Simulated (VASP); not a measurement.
# GeCl5 (F-43m) in VASP: a series of runs

The runs below take GeCl5 through single point, with PBE.

All numbers are computed with VASP 6.6.1; they aren't measurements. Logs are shortened: lines on timing, memory, paths and dates and some standing lists are left out, and cuts for length are marked.

## (1) The cell of the first run

The structure is cubic, space group F-43m (No. 216). The conventional cell has a = 8.100 Å, b = 8.100 Å, c = 8.100 Å, α = 90.00°, β = 90.00°, γ = 90.00°. Ge (site symmetry -43m) has 16 Cl at 3.36 to 3.51 Å within 4.4 Å. Within 4.4 Å of Cl (site symmetry -43m) lie 12 Cl at 3.36 Å and 4 Ge at 3.51 Å. Cl (site symmetry 3m) has 9 Cl at 2.86 to 3.36 Å and 3 Ge at 3.36 Å within 3.8 Å.

The cell was generated, and may not be a known phase.

## (2) Single point, PBE

The input, INCAR:

```
SYSTEM = GeCl5
PREC = Accurate
ENCUT = 520
EDIFF = 1E-6
ISMEAR = 0
SIGMA = 0.1
LREAL = .False.
LASPH = .True.
NELM = 80
ALGO = Normal
ISIF = 2
LWAVE = .False.
LCHARG = .False.
GGA = PE
NBANDS = 34
```

The input, KPOINTS:

```
Automatic mesh
0
Gamma
  4 4 4
  0 0 0
```

The input, POSCAR:

```
GeCl5
1.0
    0.0000000000      4.0501519719      4.0501519719
    4.0501519719      0.0000000000      4.0501519719
    4.0501519719      4.0501519719      0.0000000000
Ge Cl
1 5
Direct
    0.0000000000      0.0000000000      0.0000000000
    0.7500000000      0.7500000000      0.7500000000
    0.3747430377      0.3747430377      0.8757708870
    0.3747430377      0.8757708870      0.3747430377
    0.8757708870      0.3747430377      0.3747430377
    0.3747430377      0.3747430377      0.3747430377
```

Potentials or basis: VASP PAW PBE potentials, release 64 (Ge_d, Cl).

On the command line:

```
> cat potpaw_PBE.64/Ge_d/POTCAR potpaw_PBE.64/Cl/POTCAR > POTCAR
> mpirun -np 1 vasp_std > vasp.out
```

OUTCAR:

```text
SYSTEM = GeCl5
   PREC = Accurate
   ENCUT = 520
   EDIFF = 1E-6
   ISMEAR = 0
   LREAL = .False.
   LASPH = .True.
   NELM = 80
   ISIF = 2
   GGA = PE

 ion  position               nearest neighbor table
   1  0.000  0.000  0.000-
   2  0.750  0.750  0.750-
   3  0.375  0.375  0.876-
   4  0.375  0.876  0.375-
   5  0.876  0.375  0.375-
   6  0.375  0.375  0.375-

  LATTYP: Found a face centered cubic cell.
 ALAT       =     8.1003039438

  Lattice vectors:

 A1 = (   0.0000000000,   4.0501519719,   4.0501519719)
 A2 = (   4.0501519719,   0.0000000000,   4.0501519719)
 A3 = (   4.0501519719,   4.0501519719,   0.0000000000)

Analysis of symmetry for initial positions (statically):
=====================================================================
 Subroutine PRICEL returns:
 Original cell was already a primitive cell.

 Routine SETGRP: Setting up the symmetry group for a
 face centered cubic supercell.

 Subroutine GETGRP returns: Found 24 space group operations
 (whereof 24 operations were pure point group operations)
 out of a pool of 48 trial point group operations.

The static configuration has the point symmetry T_d .

Analysis of symmetry for dynamics (positions and initial velocities):
=====================================================================
 Subroutine PRICEL returns:
 Original cell was already a primitive cell.

 Routine SETGRP: Setting up the symmetry group for a
 face centered cubic supercell.

 Subroutine GETGRP returns: Found 24 space group operations
 (whereof 24 operations were pure point group operations)
 out of a pool of 48 trial point group operations.

The dynamic configuration has the point symmetry T_d .

 Subroutine INISYM returns: Found 24 space group operations
 (whereof 24 operations are pure point group operations),
 and found     1 'primitive' translations

----------------------------------------------------------------------------------------

                                     Primitive cell

  volume of cell :     132.8752

  direct lattice vectors                    reciprocal lattice vectors
     0.000000000  4.050151972  4.050151972    -0.123452158  0.123452158  0.123452158
     4.050151972  0.000000000  4.050151972     0.123452158 -0.123452158  0.123452158
     4.050151972  4.050151972  0.000000000     0.123452158  0.123452158 -0.123452158

  length of vectors
     5.727779848  5.727779848  5.727779848     0.213825409  0.213825409  0.213825409

  position of ions in fractional coordinates (direct lattice)
     0.000000000  0.000000000  0.000000000
     0.750000000  0.750000000  0.750000000
     0.374743038  0.374743038  0.875770887
     0.374743038  0.875770887  0.374743038
     0.875770887  0.374743038  0.374743038
     0.374743038  0.374743038  0.374743038

  ion indices of the primitive-cell ions
   primitive index   ion index
                 1           1
                 2           2
                 3           3
                 4           4
                 5           5
                 6           6

----------------------------------------------------------------------------------------

 KPOINTS: Automatic mesh

Automatic generation of k-mesh.
 Grid dimensions read from file:
 generate k-points for:    4    4    4

 Generating k-lattice:

  Cartesian coordinates                     Fractional coordinates (reciprocal lattice)
    -0.030863039  0.030863039  0.030863039     0.250000000  0.000000000  0.000000000
     0.030863039 -0.030863039  0.030863039     0.000000000  0.250000000  0.000000000
     0.030863039  0.030863039 -0.030863039     0.000000000  0.000000000  0.250000000

  Length of vectors
     0.053456352  0.053456352  0.053456352

  Shift w.r.t. Gamma in fractional coordinates (k-lattice)
     0.000000000  0.000000000  0.000000000

 Subroutine IBZKPT returns following result:
 ===========================================

 Found      8 irreducible k-points:

 Following reciprocal coordinates:
            Coordinates               Weight
  0.000000  0.000000  0.000000      1.000000
  0.250000  0.000000  0.000000      8.000000
  0.500000  0.000000  0.000000      4.000000
  0.250000  0.250000  0.000000      6.000000
  0.500000  0.250000  0.000000     24.000000
 -0.250000  0.250000  0.000000     12.000000
  0.500000  0.500000  0.000000      3.000000
 -0.250000  0.500000  0.250000      6.000000
   k-points           NKPTS =      8   k-points in BZ     NKDIM =      8   number of bands    NBANDS=     34
   number of dos      NEDOS =    301   number of ions     NIONS =      6
   total plane-waves  NPLWV = 110592
   dimension x,y,z NGX =    48 NGY =   48 NGZ =   48
   dimension x,y,z NGXF=    96 NGYF=   96 NGZF=   96
   ions per type =               1   5
   NGX,Y,Z   is equivalent  to a cutoff of  13.93, 13.93, 13.93 a.u.
   NGXF,Y,Z  is equivalent  to a cutoff of  27.86, 27.86, 27.86 a.u.
 SYSTEM =  GeCl5
   PREC   = accura    normal or accurate (medium, high low for compatibility)
   ISTART =      0    job   : 0-new  1-cont  2-samecut
   ICHARG =      2    charge: 1-file 2-atom 10-const
   ISPIN  =      1    spin polarized calculation?
   LNONCOLLINEAR =      F non collinear calculations
   LSORBIT =      F    spin-orbit coupling
   LASPH  =      T    aspherical Exc in radial PAW
   ENCUT  =  520.0 eV  38.22 Ry    6.18 a.u.  10.65 10.65 10.65*2*pi/ulx,y,z
   NELM   =     80;   NELMIN=  2; NELMDL= -5     # of ELM steps
   EDIFF  = 0.1E-05   stopping-criterion for ELM
   LREAL  =      F    real-space projection
   EDIFFG = 0.1E-04   stopping-criterion for IOM
   NSW    =      0    number of steps for IOM
   IBRION =     -1    ionic relax: 0-MD 1-quasi-New 2-CG
   NFREE  =      0    steps in history (QN), initial steepest desc. (CG)
   ISIF   =      2    stress and relaxation
   ISYM   =      2    0-nonsym 1-usesym 2-fastsym
   POTIM  = 0.5000    time-step for ionic-motion
   TEBEG  =    0.0;   TEEND  =   0.0 temperature during run
   PSTRESS=    0.0 pullay stress
   NELECT =      49.0000    total number of electrons
   NUPDOWN=      -1.0000    fix difference up-down
   EMIN   =  10.00;   EMAX   =-10.00  energy-range for DOS
   EFERMI =   0.00;   METHOD = LEGACY
   ISMEAR =     0;   SIGMA  =   0.10  broadening in eV -4-tet -1-fermi 0-gaus
   EFERMI_NEDOS =   21; number of points for ismear=-14 and -15
   IALGO  =     38    algorithm
   IMIX   =      4    mixing-type and parameters
     AMIX     =   0.40;   BMIX     =  1.00
     AMIX_MAG =   1.60;   BMIX_MAG =  1.00
  volume/ion in A,a.u.               =      22.15       149.45
  Fermi-wavevector in a.u.,A,eV,Ry     =   1.173975  2.218491 18.751787  1.378217
  Thomas-Fermi vector in A             =   2.310380
   LORBIT       =      0    0 simple, 1 ext, 2 COOP (PROOUT), +10 PAW based schemes
   GGA     = PE    functional components
   LHFCALC =     F    Hartree Fock is set to
   AEXX    =    0.0000 exact exchange contribution
   IVDW    =     0    specifies the selected vdW correction
   LEPSILON=     F    determine dielectric tensor
   LRPA    =     F    only Hartree local field effects (RPA)
 non-spin polarized calculation
 Gauss-broadening in eV      SIGMA  =   0.10
  energy-cutoff  :      520.00
  volume of cell :      132.88
 maximum number of plane-waves:      3600
 NGX is ok and might be reduce to    48

 number of electron      49.0000001 magnetization

 Free energy of the ion-electron system (eV)
  ---------------------------------------------------
  ext. energy  EPLUGINS =         0.00000000
  ---------------------------------------------------
  free energy    TOTEN  =       -10.79904846 eV

  energy without entropy =      -10.76210533  energy(sigma->0) =      -10.78057689

 E-fermi :   2.4461     XC(G=0):  -9.4991

 val. band max:        2.4241699192   @ k =   0.5000   0.2500   0.0000
 cond. band min:       2.7648992044   @ k =   0.2500   0.2500   0.0000
 fundamental gap:      0.3407292852
 Fermi energy:         2.4460595657

 k-point     1 :       0.0000    0.0000    0.0000
  band No.  band energies     occupation
      1     -23.6646      2.00000
      2     -23.6646      2.00000
      3     -23.6642      2.00000
      4     -23.6642      2.00000
      5     -23.6642      2.00000
      6     -13.2958      2.00000
[... 26 lines left out ...]
     33      11.6883      0.00000
     34      13.2037      0.00000

 k-point     2 :       0.2500    0.0000    0.0000
  band No.  band energies     occupation
      1     -23.6646      2.00000
      2     -23.6646      2.00000
      3     -23.6642      2.00000
      4     -23.6642      2.00000
      5     -23.6642      2.00000
      6     -13.1069      2.00000
[... 26 lines left out ...]
     33      12.1697      0.00000
     34      12.7674      0.00000

 k-point     3 :       0.5000    0.0000    0.0000
  band No.  band energies     occupation
      1     -23.6646      2.00000
      2     -23.6646      2.00000
      3     -23.6642      2.00000
      4     -23.6642      2.00000
      5     -23.6641      2.00000
      6     -12.8129      2.00000
[... 26 lines left out ...]
     33      12.7787      0.00000
     34      13.1335      0.00000

 k-point     4 :       0.2500    0.2500    0.0000
  band No.  band energies     occupation
      1     -23.6646      2.00000
      2     -23.6646      2.00000
      3     -23.6642      2.00000
      4     -23.6642      2.00000
      5     -23.6642      2.00000
      6     -13.0355      2.00000
[... 26 lines left out ...]
     33      12.5852      0.00000
     34      12.5852      0.00000

 k-point     5 :       0.5000    0.2500    0.0000
  band No.  band energies     occupation
      1     -23.6646      2.00000
      2     -23.6646      2.00000
      3     -23.6642      2.00000
      4     -23.6641      2.00000
      5     -23.6641      2.00000
      6     -12.6923      2.00000
[... 26 lines left out ...]
     33      12.4097      0.00000
     34      12.9884      0.00000

 k-point     6 :      -0.2500    0.2500    0.0000
  band No.  band energies     occupation
      1     -23.6646      2.00000
      2     -23.6646      2.00000
      3     -23.6642      2.00000
      4     -23.6642      2.00000
      5     -23.6642      2.00000
      6     -12.8330      2.00000
[... 26 lines left out ...]
     33      12.2921      0.00000
     34      12.7790      0.00000

 k-point     7 :       0.5000    0.5000    0.0000
  band No.  band energies     occupation
      1     -23.6647      2.00000
      2     -23.6646      2.00000
      3     -23.6642      2.00000
      4     -23.6641      2.00000
      5     -23.6641      2.00000
      6     -12.3951      2.00000
[... 26 lines left out ...]
     33      12.1873      0.00000
     34      13.4656      0.00000

 k-point     8 :      -0.2500    0.5000    0.2500
  band No.  band energies     occupation
      1     -23.6646      2.00000
      2     -23.6646      2.00000
      3     -23.6642      2.00000
      4     -23.6642      2.00000
      5     -23.6641      2.00000
      6     -12.3840      2.00000
[... 26 lines left out ...]
     33      12.1322      0.00000
     34      12.4378      0.00000

------------------------ aborting loop because EDIFF is reached ----------------------------------------

  FORCE on cell =-STRESS in cart. coord.  units (eV):
  Direction    XX          YY          ZZ          XY          YZ          ZX
  --------------------------------------------------------------------------------------
  -------------------------------------------------------------------------------------
  Total       -0.0350529     -0.0350529     -0.0350529     -0.0000000     -0.0000000      0.0000000
  in kB       -0.4226594     -0.4226594     -0.4226594     -0.0000000     -0.0000000      0.0000000
  external PRESSURE =      -0.4226594 kB  Pullay stress =       0.0000000 kB

 VOLUME and BASIS-vectors are now :
 -----------------------------------------------------------------------------
  energy-cutoff  :      520.00
  volume of cell :      132.88
      direct lattice vectors                 reciprocal lattice vectors
     0.000000000  4.050151972  4.050151972    -0.123452158  0.123452158  0.123452158
     4.050151972  0.000000000  4.050151972     0.123452158 -0.123452158  0.123452158
     4.050151972  4.050151972  0.000000000     0.123452158  0.123452158 -0.123452158

 POSITION                                       TOTAL-FORCE (eV/Angst)
 -----------------------------------------------------------------------------------
      0.00000      0.00000      0.00000        -0.000000     -0.000000     -0.000000
      6.07523      6.07523      6.07523        -0.000000      0.000000     -0.000000
      5.06477      5.06477      3.03553        -0.000619     -0.000619      0.000619
      5.06477      3.03553      5.06477        -0.000619      0.000619     -0.000619
      3.03553      5.06477      5.06477         0.000619     -0.000619     -0.000619
      3.03553      3.03553      3.03553         0.000619      0.000619      0.000619
 -----------------------------------------------------------------------------------
    total drift:                               -0.000001     -0.000001     -0.000001

  FREE ENERGIE OF THE ION-ELECTRON SYSTEM (eV)
  ---------------------------------------------------
  free  energy   TOTEN  =       -10.7990484550 eV

  energy  without entropy=      -10.7621053327  energy(sigma->0) =      -10.78057689
```

Run time: 44 s. Hardware: 1 thread of AMD EPYC 9R45 (Zen 5), shared host; peak memory 0.28 GiB.

Results:

| Item | Value |
| --- | --- |
| Free energy | -10.7990 eV |
| Pressure | 0.0 GPa |
| Band gap on the k mesh | zero (an odd number of electrons rules out a gap without spin polarisation) |

Caveat: an odd number of electrons without spin polarisation forces a metal; a magnetic or distorted state may lie lower.

## (3) Single point, PBE

This run uses another cell than the first one, of 30.43 Å³/atom.

The input, INCAR:

```
  ALGO = Normal
  EDIFF = 1E-6
  ENCUT = 520
  GGA = PE
  ISIF = 2
  ISMEAR = 0
  LASPH = True
  LCHARG = False
  LREAL = False
  LWAVE = False
  NBANDS = 34
  NELM = 100
  PREC = Accurate
  SIGMA = 0.1
```

The input, KPOINTS:

```
k-points
0
Gamma
  4 4 4
```

The input, POSCAR:

```
GeCl5
1.0
    0.0000000000      4.5028345400      4.5028345400
    4.5028345400      0.0000000000      4.5028345400
    4.5028345400      4.5028345400      0.0000000000
Ge Cl
1 5
Direct
    0.0000000000      0.0000000000      0.0000000000
    0.7500000000      0.7500000000      0.7500000000
    0.3750000000      0.3750000000      0.8750000000
    0.3750000000      0.8750000000      0.3750000000
    0.8750000000      0.3750000000      0.3750000000
    0.3750000000      0.3750000000      0.3750000000
```

Potentials or basis: VASP PAW PBE potentials, release 64 (Ge_d, Cl).

On the command line:

```
> cat potpaw_PBE.64/Ge_d/POTCAR potpaw_PBE.64/Cl/POTCAR > POTCAR
> mpirun -np 1 vasp_std > vasp.out
```

Run time: 61 s. Hardware: 1 thread of AMD EPYC 9R45 (Zen 5), shared host; peak memory 0.29 GiB.

The run converged. Its results:

| Quantity | Value |
| --- | --- |
| Free energy | -9.7172 eV |
| Pressure | -5.1 GPa |
| Band gap on the k mesh | zero (an odd number of electrons rules out a gap without spin polarisation) |

Levels at points of the mesh, in eV from the Fermi level:
| k point | band 21 | band 22 | band 23 | band 24 | band 25 | band 26 | band 27 | band 28 |
| --- | --- | --- | --- | --- | --- | --- | --- | --- |
| (0.00, 0.00, 0.00) | -0.14 | -0.14 | -0.14 | 0.17 | 0.17 | 0.17 | 1.44 | 1.44 |
| (0.50, 0.00, 0.00) | -0.54 | -0.20 | -0.20 | -0.14 | 0.22 | 0.22 | 1.08 | 1.46 |
| (0.50, 0.50, 0.00) | -1.07 | -0.25 | -0.16 | -0.16 | 0.13 | 0.13 | 1.13 | 1.37 |

Caveat: the cell stands under tension; an odd number of electrons without spin polarisation forces a metal; a magnetic or distorted state may lie lower.

The gap in the log of VASP goes by the Fermi energy; the results here count the filled bands.